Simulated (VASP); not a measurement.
# Zr3WSe2 (an interface model) in VASP: notebook

Zr3WSe2 (an interface model) is run at these levels: LDA; tasks: single point.

Everything below comes from runs of VASP 6.6.1. Logs are shortened: lines on timing, memory, paths and dates and some standing lists are left out, and cuts for length are marked.

## (1) The cell of the first run

The cell holds layers of an interface, 6 atoms: a = 3.247 Å, b = 3.247 Å, c = 25.114 Å, α = 90.00°, β = 90.00°, γ = 120.00°.

## (2) Single point, LDA

Input file INCAR:

```
ALGO = Normal
DIPOL = 0.5 0.5 0.512
EDIFF = 1E-6
ENCUT = 400
GGA_COMPAT = False
IDIPOL = 3
ISIF = 2
ISMEAR = 1
LASPH = True
LCHARG = False
LDIPOL = True
LREAL = False
LWAVE = False
NBANDS = 40
NELM = 120
NELMDL = -8
PREC = Accurate
SIGMA = 0.1
```

Input file KPOINTS:

```
k-points
0
Gamma
  8 8 1
```

Input file POSCAR:

```
Zr3WSe2
1.0
    3.2472422283      0.0000000000      0.0000000000
   -1.6236211142      2.8121942620      0.0000000000
    0.0000000000      0.0000000000     25.1140815885
Zr Se W
3 2 1
Direct
    0.3333333333      0.6666666667      0.2787280903
    0.6666666667      0.3333333333      0.3735052724
    0.3333333333      0.6666666667      0.4724604672
    0.3333333333      0.6666666667      0.5825900182
    0.3333333333      0.6666666667      0.7163116212
    1.0000000000      0.0000000000      0.6501874915
```

Potentials or basis: VASP PAW LDA potentials, release 64 (Zr_sv, Se, W_sv).

Command:

```
$ cat potpaw_LDA.64/Zr_sv/POTCAR potpaw_LDA.64/Se/POTCAR potpaw_LDA.64/W_sv/POTCAR > POTCAR
$ mpirun -np 1 vasp_std > vasp.out
```

OUTCAR:

```text
EDIFF = 1E-6
   ENCUT = 400
   ISIF = 2
   ISMEAR = 1
   LASPH = True
   LREAL = False
   NELM = 120
   NELMDL = -8
   PREC = Accurate

 ion  position               nearest neighbor table
   1  0.333  0.667  0.279-   2 3.03   2 3.03   2 3.03
   2  0.667  0.333  0.374-   1 3.03   1 3.03   1 3.03   3 3.11   3 3.11   3 3.11
   3  0.333  0.667  0.472-   4 2.77   2 3.11   2 3.11   2 3.11
   4  0.333  0.667  0.583-   6 2.53   6 2.53   6 2.53   3 2.77
   5  0.333  0.667  0.716-   6 2.50   6 2.50   6 2.50
   6  0.000  0.000  0.650-   5 2.50   5 2.50   5 2.50   4 2.53   4 2.53   4 2.53

  LATTYP: Found a hexagonal cell.
 ALAT       =     3.2472422283
 C/A-ratio  =     7.7339723442

  Lattice vectors:

 A1 = (   3.2472422283,   0.0000000000,   0.0000000000)
 A2 = (  -1.6236211142,   2.8121942620,   0.0000000000)
 A3 = (   0.0000000000,   0.0000000000,  25.1140815885)

Analysis of symmetry for initial positions (statically):
=====================================================================
 Subroutine PRICEL returns:
 Original cell was already a primitive cell.

 Routine SETGRP: Setting up the symmetry group for a
 hexagonal supercell.

 Subroutine GETGRP returns: Found  6 space group operations
 (whereof  6 operations were pure point group operations)
 out of a pool of 24 trial point group operations.

The static configuration has the point symmetry C_3v.

Analysis of symmetry for dynamics (positions and initial velocities):
=====================================================================
 Subroutine PRICEL returns:
 Original cell was already a primitive cell.

 Routine SETGRP: Setting up the symmetry group for a
 hexagonal supercell.

 Subroutine GETGRP returns: Found  6 space group operations
 (whereof  6 operations were pure point group operations)
 out of a pool of 24 trial point group operations.

The dynamic configuration has the point symmetry C_3v.

 Subroutine INISYM returns: Found  6 space group operations
 (whereof  6 operations are pure point group operations),
 and found     1 'primitive' translations

----------------------------------------------------------------------------------------

                                     Primitive cell

  volume of cell :     229.3387

  direct lattice vectors                    reciprocal lattice vectors
     3.247242228  0.000000000  0.000000000     0.307953620  0.177797106  0.000000000
    -1.623621114  2.812194262  0.000000000     0.000000000  0.355594211  0.000000000
     0.000000000  0.000000000 25.114081588     0.000000000  0.000000000  0.039818299

  length of vectors
     3.247242228  3.247242228 25.114081588     0.355594211  0.355594211  0.039818299

  position of ions in fractional coordinates (direct lattice)
     0.333333333  0.666666667  0.278728090
     0.666666667  0.333333333  0.373505272
     0.333333333  0.666666667  0.472460467
     0.333333333  0.666666667  0.582590018
     0.333333333  0.666666667  0.716311621
     0.000000000  0.000000000  0.650187491

  ion indices of the primitive-cell ions
   primitive index   ion index
                 1           1
                 2           2
                 3           3
                 4           4
                 5           5
                 6           6

----------------------------------------------------------------------------------------

 KPOINTS: k-points

Automatic generation of k-mesh.
 Grid dimensions read from file:
 generate k-points for:    8    8    1

 Generating k-lattice:

  Cartesian coordinates                     Fractional coordinates (reciprocal lattice)
     0.038494203  0.022224638  0.000000000     0.125000000  0.000000000  0.000000000
     0.000000000  0.044449276  0.000000000     0.000000000  0.125000000  0.000000000
     0.000000000  0.000000000  0.039818299     0.000000000  0.000000000  1.000000000

  Length of vectors
     0.044449276  0.044449276  0.039818299

  Shift w.r.t. Gamma in fractional coordinates (k-lattice)
     0.000000000  0.000000000  0.000000000

 Subroutine IBZKPT returns following result:
 ===========================================

 Found     10 irreducible k-points:

 Following reciprocal coordinates:
            Coordinates               Weight
  0.000000  0.000000  0.000000      1.000000
  0.125000  0.000000  0.000000      6.000000
  0.250000  0.000000  0.000000      6.000000
  0.375000  0.000000  0.000000      6.000000
  0.500000  0.000000  0.000000      3.000000
  0.125000  0.125000  0.000000      6.000000
  0.250000  0.125000  0.000000     12.000000
  0.375000  0.125000  0.000000     12.000000
  0.250000  0.250000  0.000000      6.000000
  0.375000  0.250000  0.000000      6.000000
   k-points           NKPTS =     10   k-points in BZ     NKDIM =     10   number of bands    NBANDS=     40
   number of dos      NEDOS =    301   number of ions     NIONS =      6
   total plane-waves  NPLWV =  96768
   dimension x,y,z NGX =    24 NGY =   24 NGZ =  168
   dimension x,y,z NGXF=    48 NGYF=   48 NGZF=  336
   ions per type =               3   2   1
   NGX,Y,Z   is equivalent  to a cutoff of  12.29, 12.29, 11.12 a.u.
   NGXF,Y,Z  is equivalent  to a cutoff of  24.57, 24.57, 22.24 a.u.
 SYSTEM =  unknown system
   PREC   = accura    normal or accurate (medium, high low for compatibility)
   ISTART =      0    job   : 0-new  1-cont  2-samecut
   ICHARG =      2    charge: 1-file 2-atom 10-const
   ISPIN  =      1    spin polarized calculation?
   LNONCOLLINEAR =      F non collinear calculations
   LSORBIT =      F    spin-orbit coupling
   LASPH  =      T    aspherical Exc in radial PAW
   ENCUT  =  400.0 eV  29.40 Ry    5.42 a.u.   5.30  5.30 40.95*2*pi/ulx,y,z
   NELM   =    120;   NELMIN=  2; NELMDL= -8     # of ELM steps
   EDIFF  = 0.1E-05   stopping-criterion for ELM
   LREAL  =      F    real-space projection
   EDIFFG = 0.1E-04   stopping-criterion for IOM
   NSW    =      0    number of steps for IOM
   IBRION =     -1    ionic relax: 0-MD 1-quasi-New 2-CG
   NFREE  =      0    steps in history (QN), initial steepest desc. (CG)
   ISIF   =      2    stress and relaxation
   ISYM   =      2    0-nonsym 1-usesym 2-fastsym
   POTIM  = 0.5000    time-step for ionic-motion
   TEBEG  =    0.0;   TEEND  =   0.0 temperature during run
   PSTRESS=    0.0 pullay stress
   NELECT =      62.0000    total number of electrons
   NUPDOWN=      -1.0000    fix difference up-down
   EMIN   =  10.00;   EMAX   =-10.00  energy-range for DOS
   EFERMI =   0.00;   METHOD = LEGACY
   ISMEAR =     1;   SIGMA  =   0.10  broadening in eV -4-tet -1-fermi 0-gaus
   EFERMI_NEDOS =   21; number of points for ismear=-14 and -15
   IALGO  =     38    algorithm
   IMIX   =      4    mixing-type and parameters
     AMIX     =   0.40;   BMIX     =  1.00
     AMIX_MAG =   1.60;   BMIX_MAG =  1.00
  volume/ion in A,a.u.               =      38.22       257.94
  Fermi-wavevector in a.u.,A,eV,Ry     =   1.058554  2.000377 15.245822  1.120536
  Thomas-Fermi vector in A             =   2.193867
   LORBIT       =      0    0 simple, 1 ext, 2 COOP (PROOUT), +10 PAW based schemes
   GGA     = CA    functional components
   LHFCALC =     F    Hartree Fock is set to
   AEXX    =    0.0000 exact exchange contribution
   IVDW    =     0    specifies the selected vdW correction
   LEPSILON=     F    determine dielectric tensor
   LRPA    =     F    only Hartree local field effects (RPA)
 non-spin polarized calculation
 Methfessel and Paxton  Order N= 1 SIGMA  =   0.10
  energy-cutoff  :      400.00
  volume of cell :      229.34
 maximum number of plane-waves:      4184
 NGX is ok and might be reduce to    24
   NGX = 11   NGY = 11   NGZ = 81

 dipolmoment           0.000000      0.000000      0.000433 electrons x Angstroem

 number of electron      62.0000004 magnetization

 dipolmoment           0.000000      0.000000     -0.000206 electrons x Angstroem

 Free energy of the ion-electron system (eV)
  ---------------------------------------------------
  ext. energy  EPLUGINS =         0.00000000
  ---------------------------------------------------
  free energy    TOTEN  =       -50.61597435 eV

  energy without entropy =      -50.61771711  energy(sigma->0) =      -50.61655527

 E-fermi :   2.6188     XC(G=0):  -6.8798

 val. band max:        2.6017631769   @ k =   0.3750   0.0000   0.0000
 cond. band min:       2.6571112991   @ k =   0.5000   0.0000   0.0000
 fundamental gap:      0.0553481221
 Fermi energy:         2.6187912816

 k-point     1 :       0.0000    0.0000    0.0000
  band No.  band energies     occupation
      1     -71.7999      2.00000
      2     -45.9328      2.00000
      3     -45.8277      2.00000
      4     -45.4248      2.00000
      5     -36.3342      2.00000
      6     -36.1840      2.00000
[... 32 lines left out ...]
     39       4.3884     -0.00000
     40       4.9114      0.00000

 k-point     2 :       0.1250    0.0000    0.0000
  band No.  band energies     occupation
      1     -71.7980      2.00000
      2     -45.9197      2.00000
      3     -45.8153      2.00000
      4     -45.4147      2.00000
      5     -36.3262      2.00000
      6     -36.2252      2.00000
[... 32 lines left out ...]
     39       4.3523     -0.00000
     40       4.4493     -0.00000

 k-point     3 :       0.2500    0.0000    0.0000
  band No.  band energies     occupation
      1     -71.7934      2.00000
      2     -45.8880      2.00000
      3     -45.7851      2.00000
      4     -45.3904      2.00000
      5     -36.3232      2.00000
      6     -36.3070      2.00000
[... 32 lines left out ...]
     39       4.6373      0.00000
     40       4.9970      0.00000

 k-point     4 :       0.3750    0.0000    0.0000
  band No.  band energies     occupation
      1     -71.7887      2.00000
      2     -45.8561      2.00000
      3     -45.7546      2.00000
      4     -45.3660      2.00000
      5     -36.4195      2.00000
      6     -36.2876      2.00000
[... 32 lines left out ...]
     39       5.1745      0.00000
     40       5.7656      0.00000

 k-point     5 :       0.5000    0.0000    0.0000
  band No.  band energies     occupation
      1     -71.7868      2.00000
      2     -45.8429      2.00000
      3     -45.7418      2.00000
      4     -45.3558      2.00000
      5     -36.4589      2.00000
      6     -36.2796      2.00000
[... 32 lines left out ...]
     39       5.4427      0.00000
     40       6.1197      0.00000

 k-point     6 :       0.1250    0.1250    0.0000
  band No.  band energies     occupation
      1     -71.7947      2.00000
      2     -45.8974      2.00000
      3     -45.7940      2.00000
      4     -45.3975      2.00000
      5     -36.3126      2.00000
      6     -36.2902      2.00000
[... 32 lines left out ...]
     39       4.4230     -0.00000
     40       4.7306      0.00000

 k-point     7 :       0.2500    0.1250    0.0000
  band No.  band energies     occupation
      1     -71.7901      2.00000
      2     -45.8655      2.00000
      3     -45.7636      2.00000
      4     -45.3731      2.00000
      5     -36.3773      2.00000
      6     -36.2933      2.00000
[... 32 lines left out ...]
     39       4.8136      0.00000
     40       5.1400      0.00000

 k-point     8 :       0.3750    0.1250    0.0000
  band No.  band energies     occupation
      1     -71.7868      2.00000
      2     -45.8429      2.00000
      3     -45.7418      2.00000
      4     -45.3558      2.00000
      5     -36.4376      2.00000
      6     -36.2796      2.00000
[... 32 lines left out ...]
     39       5.3218      0.00000
     40       5.7989      0.00000

 k-point     9 :       0.2500    0.2500    0.0000
  band No.  band energies     occupation
      1     -71.7868      2.00000
      2     -45.8429      2.00000
      3     -45.7418      2.00000
      4     -45.3558      2.00000
      5     -36.4083      2.00000
      6     -36.3011      2.00000
[... 32 lines left out ...]
     39       4.8704      0.00000
     40       5.6828      0.00000

 k-point    10 :       0.3750    0.2500    0.0000
  band No.  band energies     occupation
      1     -71.7855      2.00000
      2     -45.8336      2.00000
      3     -45.7328      2.00000
      4     -45.3486      2.00000
      5     -36.4114      2.00000
      6     -36.3330      2.00000
[... 32 lines left out ...]
     39       5.0544      0.00000
     40       6.1441      0.00000

------------------------ aborting loop because EDIFF is reached ----------------------------------------

 vacuum level on the upper side and lower side of the slab       (xc-potential included)        -0.164        -0.228

  FORCE on cell =-STRESS in cart. coord.  units (eV):
  Direction    XX          YY          ZZ          XY          YZ          ZX
  --------------------------------------------------------------------------------------
  -------------------------------------------------------------------------------------
  Total       -4.0116093     -4.0116093      0.1911522      0.0000000      0.0000000      0.0000000
  in kB      -28.0254053    -28.0254053      1.3354035      0.0000000      0.0000000      0.0000000
  external PRESSURE =     -18.2384690 kB  Pullay stress =       0.0000000 kB

 VOLUME and BASIS-vectors are now :
 -----------------------------------------------------------------------------
  energy-cutoff  :      400.00
  volume of cell :      229.34
      direct lattice vectors                 reciprocal lattice vectors
     3.247242228  0.000000000  0.000000000     0.307953620  0.177797106  0.000000000
    -1.623621114  2.812194262  0.000000000     0.000000000  0.355594211  0.000000000
     0.000000000  0.000000000 25.114081588     0.000000000  0.000000000  0.039818299

 POSITION                                       TOTAL-FORCE (eV/Angst)
 -----------------------------------------------------------------------------------
     -0.00000      1.87480      7.00000        -0.000000      0.000000      0.041045
      1.62362      0.93740      9.38024         0.000000     -0.000000     -0.060855
     -0.00000      1.87480     11.86541         0.000000      0.000000      0.008321
     -0.00000      1.87480     14.63121         0.000000      0.000000     -0.080442
     -0.00000      1.87480     17.98951         0.000000     -0.000000      0.123705
      0.00000      0.00000     16.32886        -0.000000     -0.000000     -0.031774
 -----------------------------------------------------------------------------------
    total drift:                                0.000000     -0.000000      0.000039

  FREE ENERGIE OF THE ION-ELECTRON SYSTEM (eV)
  ---------------------------------------------------
  free  energy   TOTEN  =       -50.6159743457 eV

  energy  without entropy=      -50.6177171112  energy(sigma->0) =      -50.61655527

 vacuum level on the upper side and lower side of the slab         6.866         6.800
```

Wall time 3.7 min (1 thread of Intel Xeon (Emerald Rapids), shared host); peak memory 0.27 GiB.

Results:

| Property | Result |
| --- | --- |
| Free energy | -50.6160 eV |
| Largest force | 0.124 eV/Å |
| Band gap on the k mesh | zero (bands 31 and 32 overlap by 1.03 eV) |

Forces on the atoms (eV/Å):
```
Zr   0.000  0.000  0.041
Zr   0.000  0.000 -0.061
Zr   0.000  0.000  0.008
Se   0.000  0.000 -0.080
Se   0.000  0.000  0.124
W    0.000  0.000 -0.032
```

Caveat: spin-orbit coupling is left out, which moves the levels of the heavy elements.

## (3) Single point, LDA

Input file INCAR:

```
SYSTEM = Zr3WSe2
PREC = Accurate
ENCUT = 400
EDIFF = 1E-6
ISMEAR = 1
SIGMA = 0.1
LREAL = .False.
LASPH = .True.
NELM = 120
ALGO = Normal
ISIF = 2
LWAVE = .False.
LCHARG = .True.
LDIPOL = .True.
IDIPOL = 3
DIPOL = 0.5 0.5 0.512
GGA = CA
LELF = .True.
LVHAR = .True.
LVACPOTAV = .True.
NBANDS = 40
GGA_COMPAT = .False.
NELMDL = -8
```

Input file KPOINTS:

```
regular mesh
0
Gamma
  12 12 1
  0 0 0
```

Input file POSCAR:

```
Zr3WSe2
1.0
    3.2472422283      0.0000000000      0.0000000000
   -1.6236211142      2.8121942620      0.0000000000
    0.0000000000      0.0000000000     25.1140815885
Zr Se W
3 2 1
Direct
    0.3333333333      0.6666666667      0.2787280903
    0.6666666667      0.3333333333      0.3726693206
    0.3333333333      0.6666666667      0.4722619419
    0.3333333333      0.6666666667      0.5821447313
    0.3333333333      0.6666666667      0.7159663520
    1.0000000000      0.0000000000      0.6498025384
```

Potentials or basis: VASP PAW LDA potentials, release 64 (Zr_sv, Se, W_sv).

Command:

```
$ cat potpaw_LDA.64/Zr_sv/POTCAR potpaw_LDA.64/Se/POTCAR potpaw_LDA.64/W_sv/POTCAR > POTCAR
$ mpirun -np 1 vasp_std > vasp.out
```

Run time: 5.8 min. Hardware: 1 thread of Intel Xeon (Emerald Rapids), shared host; peak memory 0.31 GiB.

The run converged. Its results:

| Item | Value |
| --- | --- |
| Free energy | -50.6103 eV |
| Largest force | 0.104 eV/Å |
| Band gap on the k mesh | zero (bands 31 and 32 overlap by 1.09 eV) |

Forces on the atoms (eV/Å):
```
Zr   0.000  0.000 -0.009
Zr   0.000  0.000 -0.003
Zr   0.000  0.000  0.001
Se   0.000  0.000 -0.085
Se   0.000  0.000  0.104
W    0.000  0.000 -0.007
```

Levels at points of the mesh, in eV from the Fermi level:
```
           k point  band 29  band 30  band 31  band 32  band 33  band 34
(0.00, 0.00, 0.00)     0.01     0.74     0.74     0.85     0.85     1.11
(0.50, 0.00, 0.00)    -1.28    -0.81     0.01     0.84     0.88     1.59
```

Caveat: spin-orbit coupling is left out, which moves the levels of the heavy elements.

The gap in the log of VASP goes by the Fermi energy; the results here count the filled bands.